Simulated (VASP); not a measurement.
## Sb: relaxation of cell and atoms with PBEsol-based screened hybrid with 25 % exact exchange

Crystal: Sb.

```xyz
1
Lattice="-1.5765 1.5765 2.7119 1.5765 -1.5765 2.7119 1.5765 1.5765 -2.7119" Properties=species:S:1:pos:R:3 pbc="T T T"
Sb    0.0000    0.0000    0.0000
```

* Program: VASP 6.6.1
* Task: relaxation of cell and atoms
* Functional: PBEsol-based screened hybrid with 25 % exact exchange
* Potentials or basis: VASP PAW PBE potentials, release 64 (Sb)
* Cutoff: 600 eV
* k mesh: 6 × 6 × 6
* Occupations: fermi-dirac, width 0.05 eV
* Spin: no spin polarisation
* Dipole correction: no
* Grid for exact exchange (PRECFOCK): Normal
* Share of exact exchange: 0.25
* Further INCAR settings: ALGO = Normal; EDIFF = 1e-06; IBRION = 2; EDIFFG = -0.01; NSW = 60; ISIF = 3
* Screening parameter: 0.207 1/Å

- Relaxed volume: 25.59 Å³/atom
- Relaxed cell: a = 3.427 Å, b = 3.427 Å, c = 3.427 Å, α = 125.72°, β = 125.72°, γ = 80.34°
- Space group after relaxing (to 0.1 Å): I4/mmm (No. 139)
- Energy gained by relaxing: 18.8 meV/atom
- Ionic steps: 5
- Pressure after relaxing: 0.0 GPa
- Band gap on the k mesh: zero (an odd number of electrons rules out a gap without spin polarisation)

Step by step:
| step | energy change (eV) | largest force (eV/Å) | pressure (GPa) | volume (Å³) |
| --- | --- | --- | --- | --- |
| 1 | 0.0000 | 0.0000 | -3.38 | 26.96 |
| 2 | -0.0115 | 0.0000 | 2.79 | 24.80 |
| 3 | -0.0173 | 0.0000 | 0.33 | 25.56 |
| 4 | -0.0187 | 0.0000 | -0.01 | 25.60 |
| 5 | -0.0188 | 0.0000 | 0.02 | 25.59 |

Final structure:
```xyz
1
Lattice="-1.5632 1.5632 2.6185 1.5632 -1.5632 2.6185 1.5632 1.5632 -2.6185" Properties=species:S:1:pos:R:3 pbc="T T T"
Sb    0.0000    0.0000    0.0000
```

Levels at points of the mesh, in eV from the Fermi level:
| k point | band 1 | band 2 | band 3 | band 4 | band 5 | band 6 |
| --- | --- | --- | --- | --- | --- | --- |
| (0.00, 0.00, 0.00) | -15.28 | 5.55 | 6.11 | 6.11 | 9.88 | 11.11 |
| (0.50, 0.00, 0.00) | -10.68 | -7.36 | 2.12 | 5.78 | 6.70 | 10.61 |
| (0.50, 0.50, 0.00) | -7.75 | -5.78 | -1.43 | 0.32 | 3.54 | 4.31 |
| (0.50, 0.50, 0.50) | -10.53 | -7.12 | 1.86 | 1.86 | 5.78 | 6.11 |

Run time: 34 min on 1 thread of Intel(R) Xeon(R) 6975P-C (Granite Rapids), with other jobs on the host, peak memory 0.29 GiB.

Caveat: the k points lie up to 0.39 Å⁻¹ apart in the final cell, too coarse for converged energies and pressures of a metal; the PAW data sets were made with another functional, which shifts forces and pressure a little; spin-orbit coupling is left out, which moves the levels of the heavy elements; an odd number of electrons without spin polarisation forces a metal; a magnetic or distorted state may lie lower.
